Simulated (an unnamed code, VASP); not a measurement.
# Two plane-wave programs on TiSn5

```
CELL_PARAMETERS angstrom
6.04585 0.00000 0.00000
-3.02292 5.23586 0.00000
0.00000 0.00000 5.44760
ATOMIC_POSITIONS crystal
Ti 0.00000 0.00000 0.00000
Sn 0.33333 0.66667 0.00000
Sn 0.66667 0.33333 0.00000
Sn 0.50000 0.00000 0.50000
Sn 0.50000 0.50000 0.50000
Sn 0.00000 0.50000 0.50000
```

Change from the starting cell: species swapped into the EuAg5 type (P6/mmm, No. 191).

Alike in both runs: functional PBE; k mesh 3 × 3 × 4; occupations gaussian, width 0.1 eV; no spin polarisation.

The unnamed code relaxed the structure, and its values are those at the end. VASP's run is a single point on that final structure, the one shown.

|  | VASP | unnamed code |
| --- | --- | --- |
| version | VASP 6.6.1 | unnamed code |
| potentials or method | VASP PAW PBE potentials, release 64 (Ti_sv, Sn_d) | scalar-relativistic, plane waves, PAW |
| plane-wave cutoff (eV) | 520 | 420 |
| valence electrons in the cell | 82 | 82 |

```tsv
	VASP	unnamed code	unnamed code less VASP
gap on the k mesh at the Fermi level (eV)	none	none	-
pressure (GPa)	0.0	0.0	+0.05
```

A gap of «none» marks a metal or a gap that the smearing closes.

The k mesh is coarse, so the values compare programs but aren't converged.

Run times:

- unnamed code: 30 s of wall time on 1 thread of an Arm Neoverse V2, started by `dft run input.yaml --threads 1 --pin off --max-ram 2560MiB --backend cpu --events-out ev --progress --plain --runs-dir out`.

Each run was timed once on a host shared with other jobs, which can slow it. The unnamed code's time covers its whole relaxation, of 6 steps. The unnamed code was a development build.
